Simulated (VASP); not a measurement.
# TaSi3 (Pm-3m) in VASP: a series of runs, part 2 of 2

VASP 6.6.1. The steps go on from the part before.

### 3 Relaxation of cell and atoms, PBEsol

This run uses another cell than the first one, of 9.74 Å³/atom.

The input, INCAR:

```
SYSTEM = TaSi3
ALGO = Normal
EDIFF = 1E-6
EDIFFG = -0.05
ENCUT = 600
GGA = PS
IBRION = 2
ISIF = 3
ISMEAR = 0
LASPH = .TRUE.
LCHARG = .FALSE.
LREAL = .FALSE.
LWAVE = .FALSE.
NELM = 80
NSW = 80
PREC = Accurate
SIGMA = 0.1
```

The input, KPOINTS:

```
k-points
0
G
  6 6 6
  0 0 0
```

The input, POSCAR:

```
TaSi3
1.0
    3.3895332239      0.0000000000      0.0000000000
    0.0000000000      3.3895332239      0.0000000000
    0.0000000000      0.0000000000      3.3895332239
Ta Si
1 3
Direct
    0.5000000000      0.5000000000      0.5000000000
    0.5000000000      0.0000000000      0.0000000000
    0.0000000000      0.5000000000      0.0000000000
    0.0000000000      0.0000000000      0.5000000000
```

Potentials or basis: VASP PAW PBE potentials, release 64 (Ta_pv, Si).

Launch:

```bash
$ cat potpaw_PBE.64/Ta_pv/POTCAR potpaw_PBE.64/Si/POTCAR > POTCAR
$ mpirun -np 1 vasp_std > vasp.out
```

OUTCAR:

```text
SYSTEM = TaSi3
   EDIFF = 1E-6
   EDIFFG = -0.05
   ENCUT = 600
   GGA = PS
   IBRION = 2
   ISIF = 3
   ISMEAR = 0
   LASPH = .TRUE.
   LREAL = .FALSE.
   NELM = 80
   NSW = 80
   PREC = Accurate

 ion  position               nearest neighbor table
   1  0.500  0.500  0.500-   2 2.40   3 2.40   4 2.40   2 2.40   3 2.40   2 2.40   4 2.40   2 2.40
                             3 2.40   4 2.40   3 2.40   4 2.40
   2  0.500  0.000  0.000-   1 2.40   3 2.40   4 2.40   1 2.40   4 2.40   1 2.40   3 2.40   1 2.40
                             3 2.40   4 2.40   4 2.40   3 2.40
   3  0.000  0.500  0.000-   1 2.40   2 2.40   4 2.40   1 2.40   4 2.40   2 2.40   4 2.40   4 2.40
                             1 2.40   2 2.40   1 2.40   2 2.40
   4  0.000  0.000  0.500-   1 2.40   2 2.40   3 2.40   2 2.40   3 2.40   1 2.40   3 2.40   3 2.40
                             1 2.40   2 2.40   2 2.40   1 2.40

  LATTYP: Found a simple cubic cell.
 ALAT       =     3.3895332239

  Lattice vectors:

 A1 = (   3.3895332239,   0.0000000000,   0.0000000000)
 A2 = (   0.0000000000,   3.3895332239,   0.0000000000)
 A3 = (   0.0000000000,   0.0000000000,   3.3895332239)

Analysis of symmetry for initial positions (statically):
=====================================================================
 Subroutine PRICEL returns:
 Original cell was already a primitive cell.

 Routine SETGRP: Setting up the symmetry group for a
 simple cubic supercell.

 Subroutine GETGRP returns: Found 48 space group operations
 (whereof 48 operations were pure point group operations)
 out of a pool of 48 trial point group operations.

The static configuration has the point symmetry O_h .

Analysis of symmetry for dynamics (positions and initial velocities):
=====================================================================
 Subroutine PRICEL returns:
 Original cell was already a primitive cell.

 Routine SETGRP: Setting up the symmetry group for a
 simple cubic supercell.

 Subroutine GETGRP returns: Found 48 space group operations
 (whereof 48 operations were pure point group operations)
 out of a pool of 48 trial point group operations.

[... 105 lines left out ...]
   ISIF   =      3    stress and relaxation
   ISYM   =      2    0-nonsym 1-usesym 2-fastsym
   POTIM  = 0.5000    time-step for ionic-motion
   TEBEG  =    0.0;   TEEND  =   0.0 temperature during run
   PSTRESS=    0.0 pullay stress
   NELECT =      23.0000    total number of electrons
   NUPDOWN=      -1.0000    fix difference up-down
   EMIN   =  10.00;   EMAX   =-10.00  energy-range for DOS
   EFERMI =   0.00;   METHOD = LEGACY
   ISMEAR =     0;   SIGMA  =   0.10  broadening in eV -4-tet -1-fermi 0-gaus
   EFERMI_NEDOS =   21; number of points for ismear=-14 and -15
   IALGO  =     38    algorithm
   IMIX   =      4    mixing-type and parameters
     AMIX     =   0.40;   BMIX     =  1.00
     AMIX_MAG =   1.60;   BMIX_MAG =  1.00
  volume/ion in A,a.u.               =       9.74        65.70
  Fermi-wavevector in a.u.,A,eV,Ry     =   1.373549  2.595632 25.669260  1.886637
  Thomas-Fermi vector in A             =   2.499056
   LORBIT       =      0    0 simple, 1 ext, 2 COOP (PROOUT), +10 PAW based schemes
   GGA     = PS    functional components
   LHFCALC =     F    Hartree Fock is set to
   AEXX    =    0.0000 exact exchange contribution
   IVDW    =     0    specifies the selected vdW correction
   LEPSILON=     F    determine dielectric tensor
   LRPA    =     F    only Hartree local field effects (RPA)
 conjugate gradient relaxation of ions
 non-spin polarized calculation
 Gauss-broadening in eV      SIGMA  =   0.10
  energy-cutoff  :      600.00
  volume of cell :       38.94
 maximum number of plane-waves:      1328
 NGX is ok and might be reduce to    28
   NGX = 13   NGY = 13   NGZ = 13

--------------------------------------- Ionic step        1  -------------------------------------------

 number of electron      23.0000000 magnetization

 Free energy of the ion-electron system (eV)
  ---------------------------------------------------
  ext. energy  EPLUGINS =         0.00000000
  ---------------------------------------------------
  free energy    TOTEN  =       -23.80985082 eV

  energy without entropy =      -23.80243569  energy(sigma->0) =      -23.80614326

------------------------ aborting loop because EDIFF is reached ----------------------------------------

  FORCE on cell =-STRESS in cart. coord.  units (eV):
  Direction    XX          YY          ZZ          XY          YZ          ZX
  --------------------------------------------------------------------------------------
  -------------------------------------------------------------------------------------
  Total       31.7545073     31.7545073     31.7545073     -0.0000000      0.0000000      0.0000000
  in kB     1306.4604763   1306.4604763   1306.4604763     -0.0000000      0.0000000      0.0000000
  external PRESSURE =    1306.4604763 kB  Pullay stress =       0.0000000 kB
[... 911 lines left out ...]
--------------------------------------- Ionic step        6  -------------------------------------------

 number of electron      23.0000001 magnetization

 Free energy of the ion-electron system (eV)
  ---------------------------------------------------
  ext. energy  EPLUGINS =         0.00000000
  ---------------------------------------------------
  free energy    TOTEN  =       -29.19369007 eV

  energy without entropy =      -29.18131649  energy(sigma->0) =      -29.18750328

 E-fermi :   9.9649     XC(G=0): -11.9631

 val. band max:        9.9446457592   @ k =   0.5000   0.3333   0.3333
 cond. band min:       9.9972460468   @ k =   0.5000   0.1667   0.1667
 fundamental gap:      0.0526002876
 Fermi energy:         9.9648562707
[... 389 lines left out ...]
  FREE ENERGIE OF THE ION-ELECTRON SYSTEM (eV)
  ---------------------------------------------------
  free  energy   TOTEN  =       -29.1936900683 eV

  energy  without entropy=      -29.1813164861  energy(sigma->0) =      -29.18750328

 reached required accuracy - stopping structural energy minimisation
```

OSZICAR:

```text
N       E                     dE             d eps       ncg     rms          rms(c)
DAV:   1     0.138153810407E+03    0.13815E+03   -0.13011E+04   600   0.163E+03
DAV:   2    -0.198119177215E+02   -0.15797E+03   -0.15588E+03   740   0.369E+02
DAV:   3    -0.245493259900E+02   -0.47374E+01   -0.46102E+01   747   0.502E+01
[... 79 lines left out ...]
DAV:   3    -0.291938986660E+02    0.67387E-03   -0.16502E-03   663   0.264E-01    0.106E-01
DAV:   4    -0.291936914922E+02    0.20717E-03   -0.52800E-04   635   0.202E-01    0.269E-02
DAV:   5    -0.291936914378E+02    0.54350E-07   -0.40998E-05   761   0.467E-02    0.165E-02
DAV:   6    -0.291936902184E+02    0.12194E-05   -0.10050E-05   670   0.158E-02    0.376E-03
DAV:   7    -0.291936900683E+02    0.15008E-06   -0.21508E-07   321   0.373E-03
   6 F= -.29193690E+02 E0= -.29187503E+02  d E =-.538384E+01
```

CONTCAR:

```text
TaSi3
   1.00000000000000
     3.8603135603493657   -0.0000000000000000    0.0000000000000000
    -0.0000000000000000    3.8603135603493657    0.0000000000000000
    -0.0000000000000000    0.0000000000000000    3.8603135603493657
  Ta              Si
     1     3
Direct
     0.5000000000000000    0.5000000000000000    0.5000000000000000
     0.5000000000000000    0.0000000000000000    0.0000000000000000
     0.0000000000000000    0.5000000000000000    0.0000000000000000
     0.0000000000000000    0.0000000000000000    0.5000000000000000

  0.00000000E+00  0.00000000E+00  0.00000000E+00
  0.00000000E+00  0.00000000E+00  0.00000000E+00
  0.00000000E+00  0.00000000E+00  0.00000000E+00
  0.00000000E+00  0.00000000E+00  0.00000000E+00
```

Run time: 47 s. Hardware: 1 thread of Intel Xeon Platinum 8488C (Sapphire Rapids), shared host; peak memory 0.16 GiB.

What came out:

```yaml
Free_energy: -29.1937 eV
Relaxed_volume: 14.38 Å³/atom
Relaxed_cell: a = 3.860 Å, b = 3.860 Å, c = 3.860 Å, α = 90.00°, β = 90.00°, γ = 90.00°
Space_group_after_relaxing_to_0.1_Å: Pm-3m (No. 221)
Energy_gained_by_relaxing: 1346.0 meV/atom
Ionic_steps: 6
Pressure_after_relaxing: 0.1 GPa
Band_gap_on_the_k_mesh: zero (an odd number of electrons rules out a gap without spin polarisation)
```

The path:
| step | energy change (eV) | largest force (eV/Å) | pressure (GPa) | volume (Å³) |
| --- | --- | --- | --- | --- |
| 1 | 0.0000 | 0.0000 | 130.65 | 38.94 |
| 2 | 0.3839 | 0.0000 | -23.78 | 103.01 |
| 3 | -5.2879 | 0.0000 | -6.21 | 60.35 |
| 4 | -5.3740 | 0.0000 | -3.24 | 58.68 |
| 5 | -5.3816 | 0.0000 | 1.39 | 57.05 |
| 6 | -5.3838 | 0.0000 | 0.10 | 57.53 |

Final structure:
```xyz
4
Lattice="3.8603 0.0000 0.0000 0.0000 3.8603 0.0000 0.0000 0.0000 3.8603" Properties=species:S:1:pos:R:3 pbc="T T T"
Ta    1.9302    1.9302    1.9302
Si    1.9302    0.0000    0.0000
Si    0.0000    1.9302    0.0000
Si    0.0000    0.0000    1.9302
```

Caveat: the volume moved by over 15 % at a fixed basis, so the end points are rough; the PAW data sets were made with another functional, which shifts forces and pressure a little; spin-orbit coupling is left out, which moves the levels of the heavy elements; an odd number of electrons without spin polarisation forces a metal; a magnetic or distorted state may lie lower.

The gap in the log of VASP goes by the Fermi energy; the results here count the filled bands.